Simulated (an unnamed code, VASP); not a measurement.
Two plane-wave programs on CdTe

```
Cd Te
1.0
     0.11904    3.30060    3.30060
     3.30060    0.11904    3.30060
     3.30060    3.30060    0.11904
Cd Te
1 1
Direct
  0.00371 0.00371 0.00371
  0.24629 0.24629 0.24629
```

Change from the starting cell: epitaxial_111 strain -3.0%.

Alike in both runs: task single point; functional HSE06; k mesh 4 × 4 × 4; no spin polarisation.

|  | VASP | unnamed code |
| --- | --- | --- |
| version | VASP 6.6.1 | unnamed code |
| potentials or method | VASP PAW PBE potentials, release 64 (Cd, Te) | plane waves, PAW |
| plane-wave cutoff (eV) | 520 | 420 |
| occupations | gaussian, width 0.01 eV | fixed |
| valence electrons in the cell | 18 | 36 |

|  | VASP | unnamed code | unnamed code less VASP |
| --- | --- | --- | --- |
| gap on the k mesh at the Fermi level (eV) | 1.41 | 1.49 | +0.086 |
| pressure (GPa) | 1.8 | 1.8 | +0.02 |
| traceless stress, the component that is largest in VASP (GPa) | -0.76 | -0.76 | 0.000 |
| rms of the force components (eV/Å) | 0.009 | 0.008 | -0.0008 |

Atom by atom the forces differ by 0.001 eV/Å (rms over components). VASP's potentials hold 18 valence electrons a cell and the unnamed code's 36, so a difference there can come from the potentials and not from the codes. The unnamed code's warnings: stress exchange threshold loose, stress scf threshold loose.

The k mesh is coarse, so the values compare programs but aren't converged. Spin-orbit coupling is off throughout.

Run times:

- unnamed code: 20 s of wall time on 1 NVIDIA H100 GPU, with 2 threads of an AMD EPYC 7R13 (Zen 3).

Each time is that of a single run on a host shared with other jobs, which can slow it. A run may also have computed things that aren't shown. The unnamed code was a development build.
